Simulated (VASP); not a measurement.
# SiO2 (P1) in VASP: single point with PBE

Aim: the single point of SiO2 with PBE.

Everything below comes from runs of VASP 6.6.1. Logs are shortened: lines on timing, memory, paths and dates and some standing lists are left out, and cuts for length are marked.

**1. The cell of the first run**

The typed cell holds 36 atoms: a = 8.147 Å, b = 8.473 Å, c = 7.902 Å, α = 90.00°, β = 90.00°, γ = 90.00°.

**2. Single point, PBE**

The input, INCAR:

```
PREC = Accurate
ENCUT = 600
EDIFF = 1E-6
ISMEAR = -1
SIGMA = 0.1
LREAL = Auto
LASPH = True
NELM = 120
ALGO = Normal
ISIF = 2
LWAVE = False
LCHARG = False
GGA = PE
NBANDS = 120
GGA_COMPAT = False
```

The input, KPOINTS:

```
Automatic mesh
0
Gamma
  1 1 1
```

The input, POSCAR:

```
SiO2
1.0
    8.1467520000      0.0000000000      0.0000000000
    0.0000000000      8.4726220000      0.0000000000
    0.0000000000      0.0000000000      7.9023490000
Si O
12 24
Direct
    0.2577310000      0.0934240000      0.6645890000
    0.5994600000      0.1250430000      0.0313100000
    0.0238600000      0.4436010000      0.0114800000
    0.6301270000      0.4734690000      0.1165800000
    0.5973630000      0.9498570000      0.6670650000
    0.3178100000      0.6165340000      0.0853070000
    0.0801980000      0.0756150000      0.3977880000
    0.7096760000      0.9085100000      0.3473830000
    0.5375500000      0.6678220000      0.8500300000
    0.0181870000      0.6935800000      0.2169360000
    0.1885150000      0.1377270000      0.0532710000
    0.4898210000      0.3390480000      0.6996760000
    0.1214500000      0.0227960000      0.2105820000
    0.6686110000      0.6213690000      0.9751760000
    0.3919280000      0.9542910000      0.6600570000
    0.4035920000      0.7529100000      0.9905450000
    0.6402590000      0.3893180000      0.5547070000
    0.6865860000      0.0468010000      0.5036630000
    0.6481340000      0.3163190000      0.0148390000
    0.7120240000      0.0071780000      0.1559980000
    0.8615960000      0.7863690000      0.3321090000
    0.9289000000      0.5378680000      0.1630490000
    0.0606770000      0.8184820000      0.0799460000
    0.5368330000      0.8257770000      0.3849620000
    0.1389480000      0.1106430000      0.8424580000
    0.8975070000      0.1708060000      0.3990760000
    0.2104160000      0.5110390000      0.9586170000
    0.1933990000      0.6424690000      0.2538280000
    0.4405910000      0.5128100000      0.7558570000
    0.6310470000      0.0366980000      0.8639250000
    0.0936490000      0.2808510000      0.0947480000
    0.4442470000      0.4988380000      0.1471000000
    0.3360440000      0.2659250000      0.5757360000
    0.3992810000      0.1296520000      0.0394390000
    0.1626170000      0.9869430000      0.5362120000
    0.6507430000      0.7623950000      0.7058840000
```

Potentials or basis: VASP PAW PBE potentials, release 64 (Si, O).

On the command line:

```bash
cat potpaw_PBE.64/Si/POTCAR potpaw_PBE.64/O/POTCAR > POTCAR
mpirun -np 1 vasp_gam > vasp.out
```

OUTCAR:

```text
PREC = Accurate
   ENCUT = 600
   EDIFF = 1E-6
   ISMEAR = -1
   LREAL = Auto
   LASPH = True
   NELM = 120
   ISIF = 2
   GGA = PE

 ion  position               nearest neighbor table
   1  0.258  0.093  0.665-  35 1.56  15 1.61  25 1.71  33 1.74   7 2.56  12 2.83   5 3.02  11 3.15

   2  0.599  0.125  0.031-  30 1.54  34 1.63  19 1.67  20 1.68   4 3.04
   3  0.024  0.444  0.011-  31 1.63  22 1.63  27 1.68  10 2.67   6 2.87  11 2.94
   4  0.630  0.473  0.117-  32 1.55  19 1.56  14 1.71  22 2.52   9 2.78   6 2.83   2 3.04
   5  0.597  0.950  0.667-  15 1.67  36 1.68  18 1.69  30 1.74  24 2.51   8 2.71   9 2.84   1 3.02

   6  0.318  0.617  0.085-  32 1.51  16 1.54  27 1.60  28 1.69   9 2.62  10 2.73   4 2.83   3 2.87

   7  0.080  0.076  0.398-  35 1.49  13 1.58  26 1.69   1 2.56  11 2.91
   8  0.710  0.909  0.347-  24 1.60  21 1.62  18 1.71  20 1.73   5 2.71
   9  0.538  0.668  0.850-  14 1.51  36 1.67  29 1.70  16 1.72   6 2.62   4 2.78   5 2.84  12 3.05

  10  0.018  0.694  0.217-  28 1.52  23 1.55  22 1.57  21 1.75   3 2.67   6 2.73
  11  0.189  0.138  0.053-  31 1.47  13 1.67  34 1.72  25 1.73   7 2.91   3 2.94   1 3.15
  12  0.490  0.339  0.700-  29 1.59  33 1.71  17 1.73   1 2.83   9 3.05
  13  0.121  0.023  0.211-   7 1.58  11 1.67
  14  0.669  0.621  0.975-   9 1.51   4 1.71
  15  0.392  0.954  0.660-   1 1.61   5 1.67
  16  0.404  0.753  0.991-   6 1.54   9 1.72
  17  0.640  0.389  0.555-  12 1.73
  18  0.687  0.047  0.504-   5 1.69   8 1.71
  19  0.648  0.316  0.015-   4 1.56   2 1.67
  20  0.712  0.007  0.156-   2 1.68   8 1.73
  21  0.862  0.786  0.332-   8 1.62  10 1.75
  22  0.929  0.538  0.163-  10 1.57   3 1.63   4 2.52
  23  0.061  0.818  0.080-  10 1.55
  24  0.537  0.826  0.385-   8 1.60   5 2.51
  25  0.139  0.111  0.842-   1 1.71  11 1.73
  26  0.898  0.171  0.399-   7 1.69
  27  0.210  0.511  0.959-   6 1.60   3 1.68
  28  0.193  0.642  0.254-  10 1.52   6 1.69
  29  0.441  0.513  0.756-  12 1.59   9 1.70
  30  0.631  0.037  0.864-   2 1.54   5 1.74
  31  0.094  0.281  0.095-  11 1.47   3 1.63
  32  0.444  0.499  0.147-   6 1.51   4 1.55
  33  0.336  0.266  0.576-  12 1.71   1 1.74
  34  0.399  0.130  0.039-   2 1.63  11 1.72
  35  0.163  0.987  0.536-   7 1.49   1 1.56
  36  0.651  0.762  0.706-   9 1.67   5 1.68

  LATTYP: Found a simple orthorhombic cell.
 ALAT       =     7.9023490000
 B/A-ratio  =     1.0309278925
 C/A-ratio  =     1.0721649980

  Lattice vectors:

 A1 = (   0.0000000000,   0.0000000000,   7.9023490000)
 A2 = (   8.1467520000,   0.0000000000,   0.0000000000)
 A3 = (   0.0000000000,   8.4726220000,   0.0000000000)

[... 175 lines left out ...]
   NFREE  =      0    steps in history (QN), initial steepest desc. (CG)
   ISIF   =      2    stress and relaxation
   ISYM   =      2    0-nonsym 1-usesym 2-fastsym
   POTIM  = 0.5000    time-step for ionic-motion
   TEBEG  =    0.0;   TEEND  =   0.0 temperature during run
   PSTRESS=    0.0 pullay stress
   NELECT =     192.0000    total number of electrons
   NUPDOWN=      -1.0000    fix difference up-down
   EMIN   =  10.00;   EMAX   =-10.00  energy-range for DOS
   EFERMI =   0.00;   METHOD = LEGACY
   ISMEAR =    -1;   SIGMA  =   0.10  broadening in eV -4-tet -1-fermi 0-gaus
   EFERMI_NEDOS =   21; number of points for ismear=-14 and -15
   IALGO  =     38    algorithm
   IMIX   =      4    mixing-type and parameters
     AMIX     =   0.40;   BMIX     =  1.00
     AMIX_MAG =   1.60;   BMIX_MAG =  1.00
  volume/ion in A,a.u.               =      15.15       102.25
  Fermi-wavevector in a.u.,A,eV,Ry     =   1.155906  2.184345 18.178988  1.336118
  Thomas-Fermi vector in A             =   2.292530
   LORBIT       =      0    0 simple, 1 ext, 2 COOP (PROOUT), +10 PAW based schemes
   GGA     = PE    functional components
   LHFCALC =     F    Hartree Fock is set to
   AEXX    =    0.0000 exact exchange contribution
   IVDW    =     0    specifies the selected vdW correction
   LEPSILON=     F    determine dielectric tensor
   LRPA    =     F    only Hartree local field effects (RPA)
 non-spin polarized calculation
  energy-cutoff  :      600.00
  volume of cell :      545.45
 maximum number of plane-waves:      9110
 NGX is ok and might be reduce to    70
   NGX = 33   NGY = 33   NGZ = 31

 number of electron     191.9999998 magnetization

 Free energy of the ion-electron system (eV)
  ---------------------------------------------------
  ext. energy  EPLUGINS =         0.00000000
  ---------------------------------------------------
  free energy    TOTEN  =      -251.67222161 eV

  energy without entropy =     -251.19636151  energy(sigma->0) =     -251.43429156

 E-fermi :   1.3465     XC(G=0):  -8.2447

 val. band max:        1.3403431547   @ k =   0.0000   0.0000   0.0000
 cond. band min:       1.6834432226   @ k =   0.0000   0.0000   0.0000
 fundamental gap:      0.3431000679
 Fermi energy:         1.3464953452

 k-point     1 :       0.0000    0.0000    0.0000
  band No.  band energies     occupation
      1     -20.8927      2.00000
      2     -20.8124      2.00000
      3     -20.3626      2.00000
      4     -19.9241      2.00000
      5     -19.7974      2.00000
      6     -19.2974      2.00000
[... 100 lines left out ...]
    107       7.1112      0.00000
    108       7.2848      0.00000
 [bands above 108 left out]

------------------------ aborting loop because EDIFF is reached ----------------------------------------

  FORCE on cell =-STRESS in cart. coord.  units (eV):
  Direction    XX          YY          ZZ          XY          YZ          ZX
  --------------------------------------------------------------------------------------
  -------------------------------------------------------------------------------------
  Total       25.7758082     32.8783334     15.2013629     -8.0039375      4.9329644     17.1350988
  in kB       75.7119342     96.5743613     44.6513483    -23.5101684     14.4897211     50.3313597
  external PRESSURE =      72.3125479 kB  Pullay stress =       0.0000000 kB

 VOLUME and BASIS-vectors are now :
 -----------------------------------------------------------------------------
  energy-cutoff  :      600.00
  volume of cell :      545.45
      direct lattice vectors                 reciprocal lattice vectors
     8.146752000  0.000000000  0.000000000     0.122748305  0.000000000  0.000000000
     0.000000000  8.472622000  0.000000000     0.000000000  0.118027218  0.000000000
     0.000000000  0.000000000  7.902349000     0.000000000  0.000000000  0.126544651

 POSITION                                       TOTAL-FORCE (eV/Angst)
 -----------------------------------------------------------------------------------
      2.09967      0.79155      5.25181         1.393684      1.192269      3.993244
      4.88365      1.05944      0.24742         0.201008     -1.748977      2.695024
      0.19438      3.75846      0.09072         1.872445     -0.558285     -1.196922
      5.13349      4.01152      0.92126         2.593171      2.963853     -0.545930
      4.86657      8.04778      5.27138        -0.789144     -0.014132      0.864538
      2.58912      5.22366      0.67413        -5.835210      2.465330      2.345348
[... 28 lines left out ...]
      1.32480      8.36199      4.23733        -1.550851     -2.792235      0.856724
      5.30144      6.45948      5.57814        -1.488874      1.061330      0.658332
 -----------------------------------------------------------------------------------
    total drift:                                0.007537     -0.011637      0.005187

  FREE ENERGIE OF THE ION-ELECTRON SYSTEM (eV)
  ---------------------------------------------------
  free  energy   TOTEN  =      -251.6722216111 eV

  energy  without entropy=     -251.1963615116  energy(sigma->0) =     -251.43429156
```

stdout:

```text
POSCAR found type information on POSCAR SiO
 POSCAR found :  2 types and      36 ions
 scaLAPACK will be used
 LDA part: xc-table for (Slater+PW92), standard interpolation
 POSCAR, INCAR and KPOINTS ok, starting setup
 FFT: planning ... GRIDC
 FFT: planning ... GRID_SOFT
 FFT: planning ... GRID
 WAVECAR not read
 entering main loop
```

Run time: 2.1 min. Hardware: 1 thread of Intel Xeon 6975P-C (Granite Rapids), shared host; peak memory 0.59 GiB.

What came out:

- Free energy: -251.6722 eV
- Pressure: 7.2 GPa
- Largest force: 10.457 eV/Å

Forces in eV/Å, atoms in the order of the input:
```
Si   1.394  1.192  3.993
Si   0.201 -1.749  2.695
Si   1.872 -0.558 -1.197
Si   2.593  2.964 -0.546
Si  -0.789 -0.014  0.865
Si  -5.835  2.465  2.345
Si  -8.229  4.339 -4.776
Si  -1.074  1.428 -2.350
Si  -2.770  1.706 -4.429
Si  -4.799  6.029  1.650
Si   4.678 -6.746 -3.436
Si   3.010  1.854 -5.877
O    2.358  1.003 -0.764
O    4.656 -3.490  4.698
O    3.499  0.305  1.829
O    1.603  2.064 -3.171
O   -1.535 -1.679  2.313
O   -0.272 -1.906  1.827
O    1.234 -2.609 -0.611
O   -1.192  1.181  1.055
O    2.299 -0.924  0.492
O   -2.951 -3.313 -0.668
O   -0.638  0.343 -3.749
O    0.007 -0.454 -0.223
O    1.777  0.062 -0.289
O    4.518 -1.067  0.327
O   -3.059 -0.584 -1.099
O    5.503 -1.950  2.252
O    0.091  2.485  2.034
O    0.920 -1.037 -5.567
O   -3.758  5.385  1.762
O    1.478 -3.509  3.486
O   -1.123 -2.172  2.418
O   -2.628  0.689  1.197
O   -1.551 -2.792  0.857
O   -1.489  1.061  0.658
```

Stress tensor (GPa, compression positive):
```
 7.57 -2.35  5.03
-2.35  9.66  1.45
 5.03  1.45  4.47
```

Caveat: the k points lie up to 0.80 Å⁻¹ apart; forces of over 1 eV/Å act on the atoms, so gaps and moduli don't describe the material at rest.
